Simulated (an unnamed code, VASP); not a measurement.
**One calculation of AlN, two programs**

```
Al N
1.0
    -1.63784    2.83682    0.00000
     0.00000    0.00000    4.10063
     4.91352    2.83682    0.00000
Al N
4 4
Direct
  0.32594 0.75000 0.20959
  0.00000 0.75000 0.66667
  0.00000 0.25000 0.33333
  0.50000 0.25000 0.83333
  0.50000 0.25000 0.16667
  0.00000 0.25000 0.66667
  0.00000 0.75000 0.33333
  0.50000 0.75000 0.83333
```

Alike in both runs: task single point; functional LDA; k mesh 8 × 6 × 4; occupations gaussian, width 0.05 eV; no spin polarisation.

```csv
,VASP,unnamed code
version,VASP 6.6.1,unnamed code
potentials or method,"VASP PAW LDA potentials, release 64 (Al, N), cutoff 520 eV","scalar-relativistic, plane waves, PAW"
valence electrons in the cell,32,32
```

VASP gave:

* gap on the k mesh at the Fermi level (eV): 3.23
* least direct gap on the mesh (eV): 3.23
* rms of the force components (eV/Å): 12.341

**Question.** Estimate the unnamed code's values.

**Answer.** gap on the k mesh at the Fermi level (eV): 3.24; least direct gap on the mesh (eV): 3.24; rms of the force components (eV/Å): 12.644.

LDA's correlation is that of Perdew and Zunger in VASP and of Perdew and Wang (1992) in the unnamed code. Atom by atom the forces differ by 0.304 eV/Å (rms over components).

Time and hardware:

- unnamed code: 12 s of wall time on 2 threads of an Arm Neoverse N1, started by `dft run input.yaml --threads 2 --pin off --max-ram 4096MiB --backend cpu --events-out ev --progress --plain --runs-dir out`.

Each run was timed once on a host shared with other jobs, which can slow it. A time includes anything else that the run computed. The unnamed code was a development build.
